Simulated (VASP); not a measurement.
A run of VASP 6.6.1 is set up as follows.

INCAR

```
PREC = Accurate
ENCUT = 500
EDIFF = 1E-6
ISMEAR = 0
SIGMA = 0.1
LREAL = F
LASPH = T
NELM = 120
ALGO = Normal
ISIF = 2
LWAVE = F
LCHARG = F
GGA = PE
NBANDS = 31
GGA_COMPAT = F
```

The input KPOINTS:

```
regular mesh
0
Gamma
  4 4 4
```

Contents of POSCAR:

```
TeAs3
1.0
    5.5901733362      0.0000000000      0.0000000000
    0.0000000000      5.5901733362      0.0000000000
    0.0000000000      0.0000000000      5.5901733362
Te As
2 6
Direct
    0.0000000000      0.0000000000      0.0000000000
    0.5000000000      0.5000000000      0.5000000000
    0.0000000000      0.5000000000      0.2500000000
    0.0000000000      0.5000000000      0.7500000000
    0.2500000000      0.0000000000      0.5000000000
    0.7500000000      0.0000000000      0.5000000000
    0.5000000000      0.7500000000      0.0000000000
    0.5000000000      0.2500000000      0.0000000000
```

Potentials or basis: VASP PAW PBE potentials, release 64 (Te, As).

Command:

```console
$ cat potpaw_PBE.64/Te/POTCAR potpaw_PBE.64/As/POTCAR > POTCAR
$ mpirun -np 1 vasp_std > vasp.out
```

(1) Estimate the band gap on the k mesh.

(2) What does it give for the pressure?

## Answers

(1) zero (bands 21 and 22 overlap by 0.92 eV).

(2) -0.4 GPa.

Caveat: spin-orbit coupling is left out, which moves the levels of the heavy elements.

The PBE single point behind this (8 atoms in its input) took 2.3 min (wall time) on one MPI rank of Intel Xeon 8481C. The host was shared with other jobs.
